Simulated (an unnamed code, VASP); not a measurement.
## AlGaN2: VASP beside the unnamed code

File INCAR:

```
  ALGO = Normal
  EDIFF = 1E-6
  ENCUT = 600
  GGA_COMPAT = F
  ISIF = 2
  ISMEAR = 0
  LASPH = T
  LCHARG = F
  LREAL = F
  LWAVE = F
  NBANDS = 66
  NELM = 120
  PREC = Accurate
  SIGMA = 0.1
```

Contents of KPOINTS:

```
k-points
0
Gamma
  4 4 4
```

File POSCAR:

```
AlGaN2
1.0
    4.7257500000     -2.7284130346      0.0000000000
   -3.1505000000      0.0000000000     -5.0835000000
    3.1505000000      5.4568260692      0.0000000000
Al Ga N
4 4 8
Direct
    0.3333333300      0.0000000000      0.0000000000
    0.8333333300      0.0000000000      0.2500000000
    0.9166666700      0.5000000000      0.1250000000
    0.4166666700      0.5000000000      0.3750000000
    0.3333333300      0.0000000000      0.5000000000
    0.8333333300      0.0000000000      0.7500000000
    0.9166666700      0.5000000000      0.6250000000
    0.4166666700      0.5000000000      0.8750000000
    0.6448333300      0.6230000000      0.1557500000
    0.1448333300      0.6230000000      0.4057500000
    0.6448333300      0.6230000000      0.6557500000
    0.1448333300      0.6230000000      0.9057500000
    0.7281666700      0.1230000000      0.0307500000
    0.2281666700      0.1230000000      0.2807500000
    0.7281666700      0.1230000000      0.5307500000
    0.2281666700      0.1230000000      0.7807500000
```

Input for the unnamed code:

```yaml
crystal:
  lattice:
    - [4.72575, -2.7284130346, 0.0]
    - [-3.1505, 0.0, -5.0835]
    - [3.1505, 5.4568260692, 0.0]
  atoms:
    - { symbol: Al, position: [0.33333333, 0.0, 0.0] }
    - { symbol: Al, position: [0.83333333, 0.0, 0.25] }
    - { symbol: Ga, position: [0.33333333, 0.0, 0.5] }
    - { symbol: Ga, position: [0.83333333, 0.0, 0.75] }
    - { symbol: Al, position: [0.91666667, 0.5, 0.125] }
    - { symbol: Al, position: [0.41666667, 0.5, 0.375] }
    - { symbol: Ga, position: [0.91666667, 0.5, 0.625] }
    - { symbol: Ga, position: [0.41666667, 0.5, 0.875] }
    - { symbol: "N", position: [0.64483333, 0.623, 0.15575] }
    - { symbol: "N", position: [0.14483333, 0.623, 0.40575] }
    - { symbol: "N", position: [0.64483333, 0.623, 0.65575] }
    - { symbol: "N", position: [0.14483333, 0.623, 0.90575] }
    - { symbol: "N", position: [0.72816667, 0.123, 0.03075] }
    - { symbol: "N", position: [0.22816667, 0.123, 0.28075] }
    - { symbol: "N", position: [0.72816667, 0.123, 0.53075] }
    - { symbol: "N", position: [0.22816667, 0.123, 0.78075] }
basis:
  ecutwfc: 420
kpoints:
  mp_grid: { grid: [4, 4, 4] }
hamiltonian:
  xc: lda
  pseudopotentials: { kind: paw, paw: { folder: soft_1 } }
scf:
  occupations: { method: gaussian, width: 0.1 }
output:
  forces: true
  stress: true
  eigenvalues: true
```

Alike in both runs: task single point; functional LDA; k mesh 4 × 4 × 4; occupations gaussian, width 0.1 eV; no spin polarisation.

```csv
,VASP,unnamed code
version,VASP 6.6.1,unnamed code
potentials or method,"VASP PAW LDA potentials, release 64 (Al, Ga_d, N)","scalar-relativistic, plane waves, PAW"
plane-wave cutoff (eV),600,420
valence electrons in the cell,104,104
```

The unnamed code gave:

```
gap on the k mesh at the Fermi level (eV) : 3.03
least direct gap on the mesh (eV)         : 3.03
pressure (GPa)                            : -5.0
rms of the force components (eV/Å)        : 0.364
```

**Question.** Which values does VASP return?

**Answer.** gap on the k mesh at the Fermi level (eV): 3.04; least direct gap on the mesh (eV): 3.04; pressure (GPa): -4.3; rms of the force components (eV/Å): 0.378.

The unnamed code warns that its potentials were made for another functional, while VASP's fit it. LDA's correlation is that of Perdew and Zunger in VASP and of Perdew and Wang (1992) in the unnamed code.

Run times:

|  | VASP | unnamed code |
| --- | --- | --- |
| wall time | not given | 6.2 s |
| run on | 1 core | 8 threads |
| processor | Intel Xeon Platinum 8259CL (Skylake/Cascade Lake) | Arm Neoverse V1 |
| launch command | `mpirun -np 1 vasp_std > vasp.out` | `dft run input.yaml --threads 8 --pin off --max-ram 22528MiB --backend cpu --events-out ev --progress --plain --runs-dir out` |

Each time is that of a single run on a shared host, so it is rough. A run may also have computed things that aren't shown. The unnamed code was a development build.
